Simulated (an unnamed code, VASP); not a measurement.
Two plane-wave programs on La2Hg

```
CELL_PARAMETERS angstrom
0.00000 0.00000 6.03762
3.93642 -3.93642 3.01881
3.93642 3.93642 -3.01881
ATOMIC_POSITIONS crystal
Hg 0.25000 0.00000 0.00000
Hg 0.75000 0.00000 0.00000
La 0.65800 0.50000 0.81600
La 0.15800 0.18400 0.50000
La 0.34200 0.50000 0.18400
La 0.84200 0.81600 0.50000
```

Alike in both runs: task single point; functional PBEsol; k mesh 4 × 4 × 4; occupations fermi-dirac, width 0.0161 eV; no spin polarisation.

|  | VASP | unnamed code |
| --- | --- | --- |
| version | VASP 6.6.1 | unnamed code |
| potentials or method | VASP PAW PBE potentials, release 64 (Hg, La) | PAW plane waves |
| plane-wave cutoff (eV) | 500 | 420 |
| valence electrons in the cell | 68 | 84 |

The unnamed code gave:

```
gap on the k mesh at the Fermi level (eV)                     : none
pressure (GPa)                                                : -1.0
traceless stress, the component that is largest in VASP (GPa) : 0.42
rms of the force components (eV/Å)                            : 0.044
```

**Question.** What did VASP give for the same quantities?

**Answer.** gap on the k mesh at the Fermi level (eV): none; pressure (GPa): -1.0; traceless stress, the component that is largest in VASP (GPa): 0.50; rms of the force components (eV/Å): 0.047.

VASP's potentials were made for PBE, not for PBEsol. Atom by atom the forces differ by 0.002 eV/Å (rms over components). A gap of «none» marks a metal or a gap that the smearing closes. VASP's potentials hold 68 valence electrons a cell and the unnamed code's 84, so a difference there can come from the potentials and not from the codes.

Spin-orbit coupling is off throughout.

Time and hardware:

- unnamed code: 7.7 s of wall time on 1 thread of an Arm Neoverse V2, started by `dft run input.yaml --threads 1 --pin off --max-ram 2560MiB --backend cpu --events-out ev --progress --plain --runs-dir out`.

Each run was timed once on a host shared with other jobs, which can slow it. A time includes anything else that the run computed. The unnamed code was a development build. These times show the scale of the cost.
